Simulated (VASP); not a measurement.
The system is Rb.

```
Rb
1.0
     0.00000    4.85500    4.85500
     4.85500    0.00000    4.85500
     4.85500    4.85500    0.00000
Rb
2
Cartesian
  9.7100 9.7100 9.7100
  2.4275 2.4275 2.4275
```

This isn't the form of Rb at room conditions, which is bcc.

* Program: VASP 6.6.1
* Task: relaxation of cell and atoms
* Functional: PBEsol
* Potentials or basis: VASP PAW PBE potentials, release 64 (Rb_sv)
* Cutoff: 500 eV
* k mesh: 4 × 4 × 4
* Occupations: methfessel-paxton, width 0.1 eV
* Spin: no spin polarisation

At the start: pressure 0.1 GPa; volume 114.44 Å³/atom.

Q: How do energy, volume and symmetry change on relaxing?

A: Over 5 steps the energy falls by 3.4 meV/atom and the volume is 124.59 Å³/atom (+8.9 %); space group Fd-3m (No. 227, to 0.1 Å) before and after.

The path:
```tsv
step	energy change (eV)	largest force (eV/Å)	pressure (GPa)	volume (Å³)
1	0.0000	0.0000	0.12	228.87
2	-0.0019	0.0000	0.10	231.68
3	-0.0057	0.0000	0.05	240.25
4	-0.0056	0.0000	-0.04	258.00
5	-0.0069	0.0000	0.00	249.19
```

Final structure:
```cif
data_structure
_symmetry_space_group_name_H-M 'P 1'
_symmetry_Int_Tables_number 1
_cell_length_a 7.0634
_cell_length_b 7.0634
_cell_length_c 7.0634
_cell_angle_alpha 60.000
_cell_angle_beta 60.000
_cell_angle_gamma 60.000
_cell_volume 249.19
loop_
_atom_site_label
_atom_site_type_symbol
_atom_site_fract_x
_atom_site_fract_y
_atom_site_fract_z
_atom_site_occupancy
Rb1 Rb 0.00000 0.00000 0.00000 1
Rb2 Rb 0.25000 0.25000 0.25000 1
```

Caveat: the PAW data sets were made with another functional, which shifts forces and pressure a little.

Cost: the PBEsol cell relaxation behind this (2 atoms in its input) needed 2.3 min (wall time) on one MPI rank of Intel Xeon Platinum 8175M (Skylake/Cascade Lake). Command: `mpirun -np 1 vasp_std > vasp.out`. The host was shared, so the time is rough.
